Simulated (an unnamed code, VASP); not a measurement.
**Two plane-wave programs on AlN**

The input POSCAR:

```
AlN
1.0
    0.0000000000      0.0000000000      4.9785739302
    3.1066970521     -5.3809571379      0.0000000000
    3.1066970521      5.3809571379      0.0000000000
Al N
8 8
Direct
    0.4992049918      0.6666666667      0.3333333333
    0.4992049918      0.1666666667      0.3333333333
    0.4992049918      0.6666666667      0.8333333333
    0.4992049918      0.1666666667      0.8333333333
    0.9992049918      0.3333333333      0.1666666667
    0.9992049918      0.8333333333      0.1666666667
    0.9992049918      0.3333333333      0.6666666667
    0.9992049918      0.8333333333      0.6666666667
    0.8807950082      0.6666666667      0.3333333333
    0.8807950082      0.1666666667      0.3333333333
    0.8807950082      0.6666666667      0.8333333333
    0.8807950082      0.1666666667      0.8333333333
    0.3807950082      0.3333333333      0.1666666667
    0.3807950082      0.8333333333      0.1666666667
    0.3807950082      0.3333333333      0.6666666667
    0.3807950082      0.8333333333      0.6666666667
```

Contents of INCAR.step1:

```
SYSTEM = AlN
  ALGO = Normal
  EDIFF = 1E-4
  ENCUT = 600
  GGA = PE
  ISMEAR = 0
  KPAR = 4
  LASPH = .TRUE.
  LCHARG = .FALSE.
  LREAL = Auto
  LWAVE = .TRUE.
  NELM = 100
  PREC = Accurate
  SIGMA = 0.1
```

INCAR.step2

```
SYSTEM = AlN
  ALGO = Normal
  EDIFF = 1E-7
  EDIFFG = -0.015
  ENCUT = 600
  IBRION = 2
  ISIF = 3
  ISMEAR = 0
  ISTART = 1
  KPAR = 4
  LASPH = .TRUE.
  LCHARG = .FALSE.
  LMIXTAU = .TRUE.
  LREAL = Auto
  LWAVE = .FALSE.
  METAGGA = R2SCAN
  NELM = 100
  NSW = 80
  PREC = Accurate
  SIGMA = 0.1
```

File KPOINTS:

```
k-points
0
G
  8 6 6
  0 0 0
```

Input for the unnamed code:

```yaml
crystal:
  lattice:
    - [0.0, 0.0, 4.9785739302]
    - [3.1066970521, -5.3809571379, 0.0]
    - [3.1066970521, 5.3809571379, 0.0]
  atoms:
    - { symbol: Al, position: [0.4992049918, 0.6666666667, 0.3333333333] }
    - { symbol: Al, position: [0.4992049918, 0.1666666667, 0.3333333333] }
    - { symbol: Al, position: [0.4992049918, 0.6666666667, 0.8333333333] }
    - { symbol: Al, position: [0.4992049918, 0.1666666667, 0.8333333333] }
    - { symbol: Al, position: [0.9992049918, 0.3333333333, 0.1666666667] }
    - { symbol: Al, position: [0.9992049918, 0.8333333333, 0.1666666667] }
    - { symbol: Al, position: [0.9992049918, 0.3333333333, 0.6666666667] }
    - { symbol: Al, position: [0.9992049918, 0.8333333333, 0.6666666667] }
    - { symbol: "N", position: [0.8807950082, 0.6666666667, 0.3333333333] }
    - { symbol: "N", position: [0.8807950082, 0.1666666667, 0.3333333333] }
    - { symbol: "N", position: [0.8807950082, 0.6666666667, 0.8333333333] }
    - { symbol: "N", position: [0.8807950082, 0.1666666667, 0.8333333333] }
    - { symbol: "N", position: [0.3807950082, 0.3333333333, 0.1666666667] }
    - { symbol: "N", position: [0.3807950082, 0.8333333333, 0.1666666667] }
    - { symbol: "N", position: [0.3807950082, 0.3333333333, 0.6666666667] }
    - { symbol: "N", position: [0.3807950082, 0.8333333333, 0.6666666667] }
basis:
  ecutwfc: 500
kpoints:
  mp_grid: { grid: [8, 6, 6] }
hamiltonian:
  xc: r2scan
scf:
  occupations: { method: gaussian, width: 0.1 }
output:
  forces: true
  stress: true
  eigenvalues: true
relax:
  adjacent_minimum: "off"
  f_tol: 0.015
  max_steps: 60
  cell: { stress_tol: 0.15 }
```

Alike in both runs: task relaxation of cell and atoms; functional r2SCAN; k mesh 8 × 6 × 6; occupations gaussian, width 0.1 eV; no spin polarisation.

|  | VASP | unnamed code |
| --- | --- | --- |
| version | VASP 6.6.1 | unnamed code |
| potentials or method | VASP PAW PBE potentials, release 64 (Al, N) | scalar-relativistic, plane waves, PAW |
| plane-wave cutoff (eV) | 600 | 500 |
| valence electrons in the cell | 64 | 64 |

VASP gave:

```
gap on the k mesh at the Fermi level, each at its own relaxed structure (eV)  : 4.93
relaxed volume (Å³/atom)                                                      : 10.39
relaxed length of the cell vector where the two differ most in proportion (Å) : 6.211
```

Q: What did the unnamed code give for the same quantities?

A: gap on the k mesh at the Fermi level, each at its own relaxed structure (eV): 4.88; relaxed volume (Å³/atom): 10.40; relaxed length of the cell vector where the two differ most in proportion (Å): 6.213.

VASP's potentials were made for PBE, not for r2SCAN.

How long it took:

|  | unnamed code | VASP |
| --- | --- | --- |
| wall time | 29 s | not given |
| run on | 2 threads | 4 cores (one MPI rank each) |
| processor | Intel Xeon Platinum 8488C (Sapphire Rapids) | virtual AMD Turin |
| launch command | `dft run input.yaml --threads 2 --pin off --max-ram 5120MiB --backend cpu --events-out ev --progress --plain --runs-dir out` | `mpirun -np 4 vasp_std > vasp.out` |

Each time is that of a single run on a host shared with other jobs, which can slow it. The unnamed code's time covers its whole relaxation, of 2 steps. The unnamed code was a development build.
